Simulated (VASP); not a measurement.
CoSi2, 3 atoms in the cell. It takes space group Fm-3m (No. 225, cubic). Conventional cell: a = 5.243 Å, b = 5.243 Å, c = 5.243 Å, α = 90.00°, β = 90.00°, γ = 90.00°. Co (site symmetry m-3m) has 8 Si at 2.27 Å within 3.0 Å. Si (site symmetry -43m) has 4 Co at 2.27 Å and 6 Si at 2.62 Å within 3.0 Å. 

```yaml
Program: VASP 6.6.1
Task: single point
Functional: r2SCAN
Potentials_or_basis: VASP PAW PBE potentials, release 64 (Co, Si)
Cutoff: 520 eV
k_mesh: 14 × 14 × 14
Occupations: gaussian, width 0.05 eV
Spin: no spin polarisation
Dipole_correction: no
Further_INCAR_settings: ALGO = Normal; EDIFF = 1e-07; NBANDS = 16
```

Potentials or basis: VASP PAW PBE potentials, release 64 (Co, Si).

Command:

```console
$ cat potpaw_PBE.64/Co/POTCAR potpaw_PBE.64/Si/POTCAR > POTCAR
$ cp INCAR.step1 INCAR
$ mpirun -np 1 vasp_std > vasp.out
$ cp INCAR.step2 INCAR
$ mpirun -np 1 vasp_std > vasp.out
```

Hardware: 1 thread of AMD EPYC 9R45 96-Core Processor (Zen 5) (shared host).

How long does it take, and how much memory?

It took 2.8 min on 1 thread of AMD EPYC 9R45 96-Core Processor (Zen 5) (shared host), peak memory 0.18 GiB. Counts: k points 104.
